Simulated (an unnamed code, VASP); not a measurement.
# MgO in VASP and in the unnamed code

Contents of INCAR:

```
  PREC = Accurate
  ENCUT = 840
  EDIFF = 1E-6
  ISMEAR = 0
  SIGMA = 0.01
  LREAL = F
  LASPH = T
  NELM = 120
  ALGO = Normal
  ISIF = 2
  LWAVE = F
  LCHARG = F
  GGA = PE
  NBANDS = 15
  GGA_COMPAT = F
```

The input KPOINTS:

```
regular mesh
0
Gamma
  9 9 9
```

The input POSCAR:

```
MgO
1.0
    0.0000000000      2.1080000000      2.1080000000
    2.1080000000      0.0000000000      2.1080000000
    2.1080000000      2.1080000000      0.0000000000
Mg O
1 1
Direct
    0.0000000000      0.0000000000      0.0000000000
    0.5000000000      0.5000000000      0.5000000000
```

Input for the unnamed code:

```yaml
crystal:
  lattice:
    - [0.0, 2.108, 2.108]
    - [2.108, 0.0, 2.108]
    - [2.108, 2.108, 0.0]
  atoms:
    - { symbol: Mg, position: [0.0, 0.0, 0.0] }
    - { symbol: O, position: [0.5, 0.5, 0.5] }
hamiltonian:
  xc: pbe
  pseudopotentials: { kind: paw }
basis:
  ecutwfc: 420
kpoints:
  mp_grid: { grid: [9, 9, 9] }
scf:
  occupations: { method: fixed }
  lower_state_search: "off"
  max_iter: 70
output:
  forces: true
  stress: true
```

Alike in both runs: task single point; functional PBE; k mesh 9 × 9 × 9; no spin polarisation.

|  | VASP | unnamed code |
| --- | --- | --- |
| version | VASP 6.6.1 | unnamed code |
| potentials or method | VASP PAW PBE potentials, release 64 (Mg_sv, O) | PAW, plane waves, scalar-relativistic |
| plane-wave cutoff (eV) | 840 | 420 |
| occupations | gaussian, width 0.01 eV | fixed |
| valence electrons in the cell | 16 | 16 |

|  | VASP | unnamed code | unnamed code less VASP |
| --- | --- | --- | --- |
| pressure (GPa) | 4.3 | 4.2 | -0.10 |

Cost of the runs:

|  | VASP | unnamed code |
| --- | --- | --- |
| wall time | not given | 0.43 s |
| run on | 1 core | 2 threads |
| processor | Intel Xeon Platinum 8375C (Ice Lake) | Arm Neoverse V1 |
| launch command | `mpirun -np 1 vasp_std > vasp.out` | `dft run input.yaml --threads 2 --pin off --max-ram 5120MiB --backend cpu --events-out ev --progress --plain --runs-dir out` |

Each run was timed once on a host shared with other jobs, which can slow it. A run may also have computed things that aren't shown. The unnamed code was a development build.
